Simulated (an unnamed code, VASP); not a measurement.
# One calculation of BaTiO3, two programs

```
CELL_PARAMETERS angstrom
3.97209 0.00000 0.00000
0.00000 3.97209 0.00000
0.00000 0.00000 4.11296
ATOMIC_POSITIONS crystal
Ba 0.50000 0.50000 0.58502
Ti 0.00000 0.00000 0.10313
O 0.00000 0.50000 0.06293
O 0.50000 0.00000 0.06293
O 0.00000 0.00000 0.54598
```

Alike in both runs: functional r2SCAN; k mesh 8 × 8 × 8; occupations gaussian, width 0.02 eV; no spin polarisation.

The unnamed code relaxed the structure, and its values are those at the end. VASP's run is a single point on that final structure, the one shown.

|  | VASP | unnamed code |
| --- | --- | --- |
| version | VASP 6.6.1 | unnamed code |
| potentials or method | VASP PAW PBE potentials, release 64 (Ba_sv, Ti_sv, O_h) | scalar-relativistic, plane waves, PAW |
| plane-wave cutoff (eV) | 910 | 500 |
| valence electrons in the cell | 40 | 40 |

VASP gave:

```
gap on the k mesh at the Fermi level (eV) : 2.22
least direct gap on the mesh (eV)         : 2.72
rms of the force components (eV/Å)        : 0.046
```

Question: Estimate the unnamed code's values.

Answer: gap on the k mesh at the Fermi level (eV): 2.23; least direct gap on the mesh (eV): 2.70; rms of the force components (eV/Å): 0.000.

VASP's potentials were made for PBE, not for r2SCAN.

Spin-orbit coupling is off throughout. Noted on VASP's run: the cutoff is under 1.25 times that of the potentials, so the pressure is a little rough.

How long it took:

- unnamed code: 272 s of wall time on 1 thread of an Arm Neoverse V1, started by `dft run input.yaml --threads 1 --pin off --max-ram 3072MiB --backend cpu --events-out ev --progress --plain --runs-dir out`.

Each time is that of a single run on a host shared with other jobs, which can slow it. The unnamed code's time covers its whole relaxation, of 10 steps. The unnamed code was a development build. These times show the scale of the cost.
